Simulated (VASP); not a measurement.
# Pt (P6_3/mmc) in VASP: notebook, part 2 of 2

VASP 6.6.1. The steps go on from the part before.

## Step 5: Single point, r2SCAN (strain +0.050 along x and y, -0.025 along z)

Contents of POSCAR:

```
Pt
1.0
    2.8986988966      0.0000000000      0.0000000000
   -1.4493494483      2.5103468823      0.0000000000
    0.0000000000      0.0000000000      4.6723306500
Pt
2
Direct
    0.6666666667      0.3333333333      0.7500000000
    0.3333333333      0.6666666667      0.2500000000
```

Contents of INCAR.step1:

```
PREC = Accurate
ENCUT = 520
ISMEAR = 0
SIGMA = 0.15
LREAL = F
LASPH = T
NELM = 60
NBANDS = 17
GGA = PE
ALGO = Normal
EDIFF = 1E-4
LWAVE = T
LCHARG = F
```

Contents of INCAR.step2:

```
PREC = Accurate
ENCUT = 520
EDIFF = 1E-6
ISMEAR = 0
SIGMA = 0.15
LREAL = F
LASPH = T
NELM = 60
ALGO = Normal
ISIF = 2
LWAVE = F
LCHARG = F
METAGGA = R2SCAN
LMIXTAU = T
NBANDS = 17
ISTART = 1
```

Contents of KPOINTS:

```
regular mesh
0
Gamma
  18 18 10
```

Potentials or basis: VASP PAW PBE potentials, release 64 (Pt).

Run with:

```
$ cat potpaw_PBE.64/Pt/POTCAR > POTCAR
$ cp INCAR.step1 INCAR
$ mpirun -np 1 vasp_std > vasp.out
$ cp INCAR.step2 INCAR
$ mpirun -np 1 vasp_std > vasp.out
```

OUTCAR:

```text
PREC = Accurate
   ENCUT = 520
   EDIFF = 1E-6
   ISMEAR = 0
   LREAL = F
   LASPH = T
   NELM = 60
   ISIF = 2
   METAGGA = R2SCAN
   ISTART = 1

 ion  position               nearest neighbor table
   1  0.667  0.333  0.750-   2 2.87   2 2.87   2 2.87   2 2.87   2 2.87   2 2.87
   2  0.333  0.667  0.250-   1 2.87   1 2.87   1 2.87   1 2.87   1 2.87   1 2.87

  LATTYP: Found a hexagonal cell.
 ALAT       =     2.8986988966
 C/A-ratio  =     1.6118716765

  Lattice vectors:

 A1 = (   2.8986988966,   0.0000000000,   0.0000000000)
 A2 = (  -1.4493494483,   2.5103468823,   0.0000000000)
 A3 = (   0.0000000000,   0.0000000000,   4.6723306500)

Analysis of symmetry for initial positions (statically):
=====================================================================
 Subroutine PRICEL returns:
 Original cell was already a primitive cell.

 Routine SETGRP: Setting up the symmetry group for a
 hexagonal supercell.

 Subroutine GETGRP returns: Found 24 space group operations
 (whereof 12 operations were pure point group operations)
 out of a pool of 24 trial point group operations.

The static configuration has the point symmetry D_3d.
 The point group associated with its full space group is D_6h.

Analysis of symmetry for dynamics (positions and initial velocities):
=====================================================================
 Subroutine PRICEL returns:
 Original cell was already a primitive cell.

 Routine SETGRP: Setting up the symmetry group for a
 hexagonal supercell.

 Subroutine GETGRP returns: Found 24 space group operations
 (whereof 12 operations were pure point group operations)
 out of a pool of 24 trial point group operations.

The dynamic configuration has the point symmetry D_3d.
 The point group associated with its full space group is D_6h.

 Subroutine INISYM returns: Found 24 space group operations
 (whereof 12 operations are pure point group operations),
 and found     1 'primitive' translations

[... 115 lines left out ...]
  volume/ion in A,a.u.               =      17.00       114.72
  Fermi-wavevector in a.u.,A,eV,Ry     =   1.371707  2.592150 25.600452  1.881580
  Thomas-Fermi vector in A             =   2.497380
   LORBIT       =      0    0 simple, 1 ext, 2 COOP (PROOUT), +10 PAW based schemes
   METAGGA = R2SCAN    functional components
   LHFCALC =     F    Hartree Fock is set to
   AEXX    =    0.0000 exact exchange contribution
   IVDW    =     0    specifies the selected vdW correction
   LEPSILON=     F    determine dielectric tensor
   LRPA    =     F    only Hartree local field effects (RPA)
 non-spin polarized calculation
 Gauss-broadening in eV      SIGMA  =   0.15
  energy-cutoff  :      520.00
  volume of cell :       34.00
 maximum number of plane-waves:       942
 NGX is ok and might be reduce to    24

 number of electron      19.9999999 magnetization

 Free energy of the ion-electron system (eV)
  ---------------------------------------------------
  ext. energy  EPLUGINS =         0.00000000
  ---------------------------------------------------
  free energy    TOTEN  =      -102.62429660 eV

  energy without entropy =     -102.56617308  energy(sigma->0) =     -102.59523484

 E-fermi :   8.8539     XC(G=0): -13.7900

 val. band max:        8.8534791145   @ k =   0.2778   0.2778   0.1000
 cond. band min:       8.8549917877   @ k =   0.2778   0.1111   0.0000
 fundamental gap:      0.0015126732
 Fermi energy:         8.8538798997

 k-point     1 :       0.0000    0.0000    0.0000
  band No.  band energies     occupation
      1      -0.2972      2.00000
      2       2.5444      2.00000
      3       5.7338      2.00000
      4       5.7593      2.00000
      5       5.7593      2.00000
      6       6.1955      2.00000
[... 457 lines left out ...]
      4       5.4733      2.00000
      5       5.8395      2.00000
      6       6.0233      2.00000
[... 9 lines left out ...]
     16      20.9057      0.00000
     17      23.4398      0.00000

 [... further k-points ...]

------------------------ aborting loop because EDIFF is reached ----------------------------------------

  FORCE on cell =-STRESS in cart. coord.  units (eV):
  Direction    XX          YY          ZZ          XY          YZ          ZX
  --------------------------------------------------------------------------------------
  -------------------------------------------------------------------------------------
  Total       -4.6605983     -4.6605983     -3.1345676     -0.0000000      0.0000000      0.0000000
  in kB     -219.6250334   -219.6250333   -147.7126924     -0.0000000      0.0000000      0.0000000
  external PRESSURE =    -195.6542530 kB  Pullay stress =       0.0000000 kB

 VOLUME and BASIS-vectors are now :
 -----------------------------------------------------------------------------
  energy-cutoff  :      520.00
  volume of cell :       34.00
      direct lattice vectors                 reciprocal lattice vectors
     2.898698897  0.000000000  0.000000000     0.344982365  0.199175661  0.000000000
    -1.449349448  2.510346882  0.000000000     0.000000000  0.398351322  0.000000000
     0.000000000  0.000000000  4.672330650     0.000000000  0.000000000  0.214025949

 POSITION                                       TOTAL-FORCE (eV/Angst)
 -----------------------------------------------------------------------------------
      1.44935      0.83678      3.50425        -0.000000     -0.000000      0.000000
     -0.00000      1.67356      1.16808         0.000000      0.000000      0.000000
 -----------------------------------------------------------------------------------
    total drift:                               -0.000000      0.000000     -0.000000

  FREE ENERGIE OF THE ION-ELECTRON SYSTEM (eV)
  ---------------------------------------------------
  free  energy   TOTEN  =      -102.6242965989 eV

  energy  without entropy=     -102.5661730771  energy(sigma->0) =     -102.59523484
```

OUTCAR.step1:

```text
PREC = Accurate
   ENCUT = 520
   ISMEAR = 0
   LREAL = F
   LASPH = T
[... 704 lines left out ...]
 -----------------------------------------------------------------------------------
      1.44935      0.83678      3.50425        -0.000000      0.000000      0.000000
     -0.00000      1.67356      1.16808         0.000000      0.000000      0.000000
 -----------------------------------------------------------------------------------
    total drift:                               -0.000000      0.000000     -0.000000

  FREE ENERGIE OF THE ION-ELECTRON SYSTEM (eV)
  ---------------------------------------------------
  free  energy   TOTEN  =       -11.9254610304 eV

  energy  without entropy=      -11.8646766403  energy(sigma->0) =      -11.89506884
```

Run time: 8.3 min. Hardware: 1 thread of Oxide Virtual Turin-like, shared host; peak memory 0.21 GiB.

Results:

```
Free energy            : -102.6243 eV
Pressure               : -19.6 GPa
Band gap on the k mesh : zero (bands 10 and 11 overlap by 1.07 eV)
```

Caveat: the cell differs from its parent crystal (strain +0.050 along x and y, -0.025 along z); the stress differs along the axes, from -22 to -15 GPa; the PAW data sets were made with another functional, which shifts forces and pressure a little; spin-orbit coupling is left out, which moves the levels of the heavy elements.

## Step 6: Overview

```csv
cell,gap on the mesh (eV),pressure (GPa)
"a = 2.899, b = 2.899, c = 4.553 Å, angles 90.0, 90.0, 120.0°, 2 atoms",none,-14.8
"a = 2.761, b = 2.761, c = 5.032 Å, angles 90.0, 90.0, 120.0°, 2 atoms",none,-14.2
"a = 2.830, b = 2.830, c = 4.792 Å, angles 90.0, 90.0, 120.0°, 2 atoms",none,-16.2
"a = 2.899, b = 2.899, c = 4.672 Å, angles 90.0, 90.0, 120.0°, 2 atoms",none,-19.6
```

Alike in all rows: task single point; level r2SCAN; potentials or basis VASP PAW PBE potentials, release 64 (Pt); no spin polarisation; k mesh 18 × 18 × 10; cutoff (eV) 520; smearing gaussian 0.15 eV.

Caveats: the PAW data sets were made with another functional, which shifts forces and pressure a little; spin-orbit coupling is left out, which moves the levels of the heavy elements; the stress differs along the axes, from -17 to -10 GPa (at least some runs); the cell stands under tension (at least some runs); the stress differs along the axes, from -18 to -13 GPa (at least some runs); the stress differs along the axes, from -22 to -15 GPa (at least some runs).

Absolute energies hang on the potentials; compare differences alone.
